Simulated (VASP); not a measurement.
# Co: single point with PBE

The system is Co.

```
CELL_PARAMETERS angstrom
2.50498 0.00000 0.00000
-1.25249 2.16938 0.00000
0.00000 0.00000 4.06572
ATOMIC_POSITIONS crystal
Co 0.33333 0.66667 0.25000
Co 0.66667 0.33333 0.75000
```

```json
{"Program": "VASP 6.6.1", "Task": "single point", "Functional": "PBE", "Potentials or basis": "VASP PAW PBE potentials, release 64 (Co)", "Cutoff": "600 eV", "k mesh": "4 × 4 × 2", "Occupations": "gaussian, width 0.1 eV", "Spin": "non-collinear spin, typed start", "Starting moments": "[[1.761, 0.0, 0.373], [-1.761, 0.0, 0.373]] μB", "Dipole correction": "no", "Further INCAR settings": "ALGO = Normal; EDIFF = 1e-06; NBANDS = 30"}
```

```
Pressure                                              : -17.0 GPa
Band gap on the k mesh                                : zero (bands 18 and 19 overlap by 0.91 eV)
Net moment                                            : 0.00 μB per cell
Valence electrons inside the program's atomic spheres : Co 8.24
```

Stress tensor (GPa, compression positive):
```
-19.70   0.00   0.00
  0.00 -19.70   0.00
  0.00   0.00 -11.59
```

Levels at points of the mesh, in eV from the Fermi level:
```csv
k point,band 13,band 14,band 15,band 16,band 17,band 18,band 19,band 20
"(0.00, 0.00, 0.00)",-1.51,-1.51,-1.15,-1.15,-1.14,-1.14,-0.18,-0.18
"(0.50, 0.00, 0.00)",-1.49,-1.49,0.11,0.11,0.18,0.19,0.26,0.26
"(0.00, 0.50, 0.00)",-1.49,-1.49,0.11,0.11,0.18,0.19,0.26,0.26
"(0.50, 0.50, 0.00)",-1.49,-1.49,0.11,0.11,0.18,0.19,0.26,0.26
"(0.00, 0.00, 0.50)",-1.90,-1.90,-1.90,-1.90,-0.35,-0.35,-0.35,-0.35
"(0.50, 0.00, 0.50)",-0.44,-0.44,-0.44,-0.44,0.20,0.20,0.20,0.20
"(0.00, 0.50, 0.50)",-0.44,-0.44,-0.44,-0.44,0.20,0.20,0.20,0.20
"(0.50, 0.50, 0.50)",-0.44,-0.44,-0.44,-0.44,0.20,0.20,0.20,0.20
```

Moments on the atoms (μB; x, y, z):
```
Co  0.00 0.00 0.00
Co  0.00 0.00 0.00
```

Run time: 6.2 min on 1 thread of Intel Xeon 8481C, on a shared host, peak memory 0.2 GiB.

Caveat: the k points lie up to 0.77 Å⁻¹ apart, too coarse for converged energies and pressures of a metal.
